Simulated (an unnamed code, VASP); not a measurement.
CaBe2O3: VASP beside the unnamed code

```xyz
6
Lattice="2.0972 -4.4370 0.0000 2.0972 4.4370 0.0000 0.0000 0.0000 3.3027" Properties=species:S:1:pos:R:3 pbc="T T T"
Ca    0.0000    0.0000    0.0000
Be    2.0972   -1.3752    1.6513
Be    2.0972    1.3752    1.6513
O     2.0972    3.1468    1.6513
O     2.0972   -3.1468    1.6513
O     2.0972    0.0000    0.0000
```

Change from the starting cell: species swapped into the Li2CeO3 type (Cmmm, No. 65).

Alike in both runs: task single point; functional PBE; k mesh 4 × 4 × 6; occupations gaussian, width 0.1 eV; no spin polarisation.

```csv
,VASP,unnamed code
version,VASP 6.6.1,unnamed code
potentials or method,"VASP PAW PBE potentials, release 64 (Ca_sv, Be, O_h)","scalar-relativistic, plane waves, PAW"
plane-wave cutoff (eV),1340,420
valence electrons in the cell,32,32
```

|  | VASP | unnamed code | unnamed code less VASP |
| --- | --- | --- | --- |
| gap on the k mesh at the Fermi level (eV) | 2.36 | 2.38 | +0.021 |
| least direct gap on the mesh (eV) | 2.36 | 2.38 | +0.021 |
| pressure (GPa) | 4.3 | 3.5 | -0.82 |
| traceless stress, the component that is largest in VASP (GPa) | -13.30 | -13.13 | +0.163 |
| rms of the force components (eV/Å) | 1.977 | 1.949 | -0.0278 |

Atom by atom the forces differ by 0.029 eV/Å (rms over components).

Cost of the runs:

- unnamed code: 2.4 s of wall time on 1 thread of an Arm Neoverse V1, started by `dft run input.yaml --threads 1 --pin off --max-ram 2560MiB --backend cpu --events-out ev --progress --plain --runs-dir out`.

Each time is that of a single run on a host shared with other jobs, which can slow it. A time includes anything else that the run computed. The unnamed code was a development build.
